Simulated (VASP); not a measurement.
# Cr2O3 (R-3c) in VASP: electric field gradients with PBE

Aim: the electric field gradients of Cr2O3 with PBE.

Everything below comes from runs of VASP 6.6.1. Logs are shortened: lines on timing, memory, paths and dates and some standing lists are left out, and cuts for length are marked.

## (1) The cell of the first run

It takes space group R-3c (No. 167, trigonal). Conventional cell: a = 4.957 Å, b = 4.957 Å, c = 13.592 Å, α = 90.00°, β = 90.00°, γ = 120.00°. Cr (site symmetry 3) has 6 O at 1.96 to 2.02 Å within 2.6 Å. O (site symmetry 2) has 4 Cr at 1.96 to 2.02 Å and 2 O at 2.60 Å within 2.6 Å.

## (2) Electric field gradients, PBE, collinear spin, antiferromagnetic start

Input file INCAR:

```
PREC = Accurate
ENCUT = 520
EDIFF = 1E-8
ISMEAR = -1
SIGMA = 0.02
LREAL = F
LASPH = T
NELM = 150
ALGO = Normal
ISIF = 2
LWAVE = F
LCHARG = F
ISPIN = 2
MAGMOM = -3 3 3 -3 0 0 0 0 0 0
LORBIT = 11
LMAXMIX = 4
GGA = PE
LEFG = T
NBANDS = 57
```

Input file KPOINTS:

```
regular mesh
0
Gamma
  6 6 6
```

Input file POSCAR:

```
Cr2O3
1.0
    2.4785000000      1.4309626422      4.5307666667
   -2.4785000000      1.4309626422      4.5307666667
    0.0000000000     -2.8619252844      4.5307666667
Cr O
4 6
Direct
    0.3498146777      0.3498146777      0.3498146777
    0.1501853223      0.1501853223      0.1501853223
    0.6501853223      0.6501853223      0.6501853223
    0.8498146777      0.8498146777      0.8498146777
    0.5527387112      0.9472612888      0.2500000000
    0.2500000000      0.5527387112      0.9472612888
    0.9472612888      0.2500000000      0.5527387112
    0.4472612888      0.0527387112      0.7500000000
    0.7500000000      0.4472612888      0.0527387112
    0.0527387112      0.7500000000      0.4472612888
```

Potentials or basis: VASP PAW PBE potentials, release 64 (Cr_pv, O).

Run with:

```console
$ cat potpaw_PBE.64/Cr_pv/POTCAR potpaw_PBE.64/O/POTCAR > POTCAR
$ mpirun -np 1 vasp_std > vasp.out
```

OUTCAR:

```text
PREC = Accurate
   ENCUT = 520
   EDIFF = 1E-8
   ISMEAR = -1
   LREAL = F
   LASPH = T
   NELM = 150
   ISIF = 2
   ISPIN = 2
   LORBIT = 11
   GGA = PE

 ion  position               nearest neighbor table
   1  0.350  0.350  0.350-  10 1.96   8 1.96   9 1.96   5 2.02   7 2.02   6 2.02   2 2.71   3 2.90
                             3 2.90   3 2.90
   2  0.150  0.150  0.150-   9 1.96   8 1.96  10 1.96   5 2.02   6 2.02   7 2.02   1 2.71   4 2.90
                             4 2.90   4 2.90
   3  0.650  0.650  0.650-   7 1.96   5 1.96   6 1.96   8 2.02  10 2.02   9 2.02   4 2.71   1 2.90
                             1 2.90   1 2.90
   4  0.850  0.850  0.850-   6 1.96   5 1.96   7 1.96   8 2.02   9 2.02  10 2.02   3 2.71   2 2.90
                             2 2.90   2 2.90
   5  0.553  0.947  0.250-   3 1.96   4 1.96   1 2.02   2 2.02
   6  0.250  0.553  0.947-   4 1.96   3 1.96   2 2.02   1 2.02
   7  0.947  0.250  0.553-   3 1.96   4 1.96   1 2.02   2 2.02
   8  0.447  0.053  0.750-   1 1.96   2 1.96   3 2.02   4 2.02
   9  0.750  0.447  0.053-   2 1.96   1 1.96   4 2.02   3 2.02
  10  0.053  0.750  0.447-   1 1.96   2 1.96   3 2.02   4 2.02

  LATTYP: Found a trigonal (rhomboedric) cell.
 ALAT       =     5.3589609927
 COS(alpha) =     0.5721942176

  Lattice vectors:

 A1 = (   2.4785000000,   1.4309626422,   4.5307666667)
 A2 = (  -2.4785000000,   1.4309626422,   4.5307666667)
 A3 = (   0.0000000000,  -2.8619252844,   4.5307666667)

Analysis of symmetry for initial positions (statically):
=====================================================================
 Subroutine PRICEL returns:
 Original cell was already a primitive cell.

 Routine SETGRP: Setting up the symmetry group for a
 trigonal (rhombohedral) supercell.

 Subroutine GETGRP returns: Found 12 space group operations
 (whereof  6 operations were pure point group operations)
 out of a pool of 12 trial point group operations.

The static configuration has the point symmetry S_6 .
 The point group associated with its full space group is D_3d.

Analysis of symmetry for dynamics (positions and initial velocities):
=====================================================================
 Subroutine PRICEL returns:
 Original cell was already a primitive cell.

 Routine SETGRP: Setting up the symmetry group for a
 trigonal (rhombohedral) supercell.

 Subroutine GETGRP returns: Found 12 space group operations
 (whereof  6 operations were pure point group operations)
 out of a pool of 12 trial point group operations.

The dynamic configuration has the point symmetry S_6 .
 The point group associated with its full space group is D_3d.

Analysis of structural, dynamic, and magnetic symmetry:
=====================================================================
 Subroutine PRICEL returns:
 Original cell was already a primitive cell.

 Routine SETGRP: Setting up the symmetry group for a
 trigonal (rhombohedral) supercell.

 Subroutine GETGRP returns: Found 12 space group operations
 (whereof  6 operations were pure point group operations)
 out of a pool of 12 trial point group operations.

The overall configuration has the point symmetry S_6 .
 The point group associated with its full space group is D_3d.

 Subroutine INISYM returns: Found 12 space group operations
 (whereof  6 operations are pure point group operations),
 and found     1 'primitive' translations

----------------------------------------------------------------------------------------

                                     Primitive cell

  volume of cell :      96.4140

  direct lattice vectors                    reciprocal lattice vectors
     2.478500000  1.430962642  4.530766667     0.201734920  0.116471711  0.073571066
    -2.478500000  1.430962642  4.530766667    -0.201734920  0.116471711  0.073571066
     0.000000000 -2.861925284  4.530766667     0.000000000 -0.232943421  0.073571066

  length of vectors
     5.358960993  5.358960993  5.358960993     0.244285364  0.244285364  0.244285364

  position of ions in fractional coordinates (direct lattice)
[... 160 lines left out ...]
      6     -37.2914      1.00000
[... 1357 lines left out ...]
     53      10.5015      0.00000
     54      10.6337      0.00000

 [... further k-points ...]

 spin component 2

 k-point     1 :       0.0000    0.0000    0.0000
  band No.  band energies     occupation
      1     -37.3504      1.00000
      2     -37.3504      1.00000
      3     -37.3346      1.00000
      4     -37.3346      1.00000
      5     -37.3127      1.00000
      6     -37.2914      1.00000
[... 1357 lines left out ...]
     53      10.5015      0.00000
     54      10.6337      0.00000

 [... further k-points ...]

 [bands above 54 left out]

------------------------ aborting loop because EDIFF is reached ----------------------------------------

  FORCE on cell =-STRESS in cart. coord.  units (eV):
  Direction    XX          YY          ZZ          XY          YZ          ZX
  --------------------------------------------------------------------------------------
  -------------------------------------------------------------------------------------
  Total        2.4277790      2.4277790      1.9623568      0.0000000      0.0000000      0.0000000
  in kB       40.3440576     40.3440576     32.6098195      0.0000000      0.0000000      0.0000000
  external PRESSURE =      37.7659782 kB  Pullay stress =       0.0000000 kB

 VOLUME and BASIS-vectors are now :
 -----------------------------------------------------------------------------
  energy-cutoff  :      520.00
  volume of cell :       96.41
      direct lattice vectors                 reciprocal lattice vectors
     2.478500000  1.430962642  4.530766667     0.201734920  0.116471711  0.073571066
    -2.478500000  1.430962642  4.530766667    -0.201734920  0.116471711  0.073571066
     0.000000000 -2.861925284  4.530766667     0.000000000 -0.232943421  0.073571066

 POSITION                                       TOTAL-FORCE (eV/Angst)
 -----------------------------------------------------------------------------------
      0.00000      0.00000      4.75479         0.000000     -0.000000     -0.523595
      0.00000      0.00000      2.04136         0.000000     -0.000000      0.523595
      0.00000      0.00000      8.83751         0.000000     -0.000000      0.523595
      0.00000      0.00000     11.55094         0.000000     -0.000000     -0.523595
     -0.97782      1.43096      7.92884         0.318040     -0.000000     -0.000000
     -0.75034     -1.56230      7.92884        -0.159020      0.275430     -0.000000
      1.72816      0.13134      7.92884        -0.159020     -0.275430     -0.000000
      0.97782     -1.43096      5.66346        -0.318040     -0.000000     -0.000000
      0.75034      1.56230      5.66346         0.159020     -0.275430     -0.000000
     -1.72816     -0.13134      5.66346         0.159020      0.275430     -0.000000
 -----------------------------------------------------------------------------------
    total drift:                               -0.000000     -0.000000      0.000000

  FREE ENERGIE OF THE ION-ELECTRON SYSTEM (eV)
  ---------------------------------------------------
  free  energy   TOTEN  =       -87.6777090753 eV

  energy  without entropy=      -87.6777090753  energy(sigma->0) =      -87.67770908

 Electric field gradients (V/A^2)
---------------------------------------------------------------------
 ion       V_xx      V_yy      V_zz      V_xy      V_xz      V_yz
---------------------------------------------------------------------
   1      -0.066    -0.066     0.132    -0.000     0.000     0.000
   2      -0.066    -0.066     0.132     0.000    -0.000     0.000
   3      -0.066    -0.066     0.132    -0.000     0.000     0.000
   4      -0.066    -0.066     0.132    -0.000    -0.000     0.000
   5      11.143   -13.080     1.937    -0.000    -0.000   -28.255
   6      -7.024     5.087     1.937   -10.489    24.469    14.127
   7      -7.024     5.087     1.937    10.489   -24.469    14.127
   8      11.143   -13.080     1.937     0.000     0.000   -28.255
   9      -7.024     5.087     1.937   -10.489    24.469    14.127
  10      -7.024     5.087     1.937    10.489   -24.469    14.127
---------------------------------------------------------------------

 Electric field gradients after diagonalization (V/A^2)
 (convention: |V_zz| > |V_xx| > |V_yy|)
----------------------------------------------------------------------
 ion       V_xx      V_yy      V_zz     asymmetry (V_yy - V_xx)/ V_zz
----------------------------------------------------------------------
   1      -0.066    -0.066     0.132       0.000
   2      -0.066    -0.066     0.132       0.000
   3      -0.066    -0.066     0.132       0.000
   4      -0.066    -0.066     0.132       0.000
   5      23.664    11.143   -34.807       0.360
   6      23.664    11.143   -34.807       0.360
   7      23.664    11.143   -34.807       0.360
   8      23.664    11.143   -34.807       0.360
   9      23.664    11.143   -34.807       0.360
  10      23.664    11.143   -34.807       0.360
----------------------------------------------------------------------

           NMR quadrupolar parameters

 Cq : quadrupolar parameter    Cq=e*Q*V_zz/h
 eta: asymmetry parameters     (V_yy - V_xx)/ V_zz
 Q  : nuclear electric quadrupole moment in mb (millibarn)
----------------------------------------------------------------------
 ion       Cq(MHz)       eta       Q (mb)
----------------------------------------------------------------------
   1       0.000       0.000       1.000
   2       0.000       0.000       1.000
   3       0.000       0.000       1.000
   4       0.000       0.000       1.000
   5      -0.084       0.360       1.000
   6      -0.084       0.360       1.000
   7      -0.084       0.360       1.000
   8      -0.084       0.360       1.000
   9      -0.084       0.360       1.000
  10      -0.084       0.360       1.000
----------------------------------------------------------------------

 total charge

# of ion       s       p       d       tot
------------------------------------------
    1        0.296   6.349   4.092  10.737
    2        0.296   6.349   4.092  10.737
    3        0.296   6.349   4.092  10.737
    4        0.296   6.349   4.092  10.737
    5        1.558   3.501   0.000   5.059
    6        1.558   3.501   0.000   5.059
    7        1.558   3.501   0.000   5.059
    8        1.558   3.501   0.000   5.059
    9        1.558   3.501   0.000   5.059
   10        1.558   3.501   0.000   5.059
--------------------------------------------------
tot         10.533  46.402  16.366  73.302

 magnetization (x)

# of ion       s       p       d       tot
------------------------------------------
    1       -0.016  -0.028  -2.617  -2.661
    2        0.016   0.028   2.617   2.661
    3        0.016   0.028   2.617   2.661
    4       -0.016  -0.028  -2.617  -2.661
    5        0.000   0.000   0.000   0.000
    6        0.000   0.000   0.000   0.000
    7        0.000   0.000   0.000   0.000
    8        0.000   0.000   0.000   0.000
    9        0.000   0.000   0.000   0.000
   10        0.000   0.000   0.000   0.000
--------------------------------------------------
tot          0.000   0.000   0.000   0.000
```

It took 14 min on 1 thread of Intel Xeon (Emerald Rapids), shared host; peak memory 0.44 GiB.

What came out:

| Quantity | Value |
| --- | --- |
| Free energy | -87.6777 eV |
| Pressure | 3.8 GPa |
| Largest force | 0.524 eV/Å |
| Band gap on the k mesh | 1.61 eV (least direct gap 1.66 eV) |
| Net moment | 0.00 μB per cell |
| Site moments | Cr -2.66, +2.66 (each value once); O +0.00 μB |
| Largest electric field gradient by atom | Cr +0.1; O -34.8 V/Å² |
| Valence electrons inside the program's atomic spheres | Cr 10.74; O 5.06 |

Forces on the atoms (eV/Å):
```
Cr   0.000  0.000 -0.524
Cr   0.000  0.000  0.524
Cr   0.000  0.000  0.524
Cr   0.000  0.000 -0.524
O    0.318  0.000  0.000
O   -0.159  0.275  0.000
O   -0.159 -0.275  0.000
O   -0.318  0.000  0.000
O    0.159 -0.275  0.000
O    0.159  0.275  0.000
```

Electric field gradients, principal values (V/Å²):
```
atom   least  middle  greatest (by size)
1 Cr  -0.066  -0.066               0.132
2 Cr  -0.066  -0.066               0.132
3 Cr  -0.066  -0.066               0.132
4 Cr  -0.066  -0.066               0.132
 5 O  11.143  23.664             -34.807
 6 O  11.143  23.664             -34.807
 7 O  11.143  23.664             -34.807
 8 O  11.143  23.664             -34.807
 9 O  11.143  23.664             -34.807
10 O  11.143  23.664             -34.807
```

Caveat: the cell stands under pressure; without QUAD_EFG the Cq values of the log hold for a quadrupole moment of 1 mb, not for the nuclei.
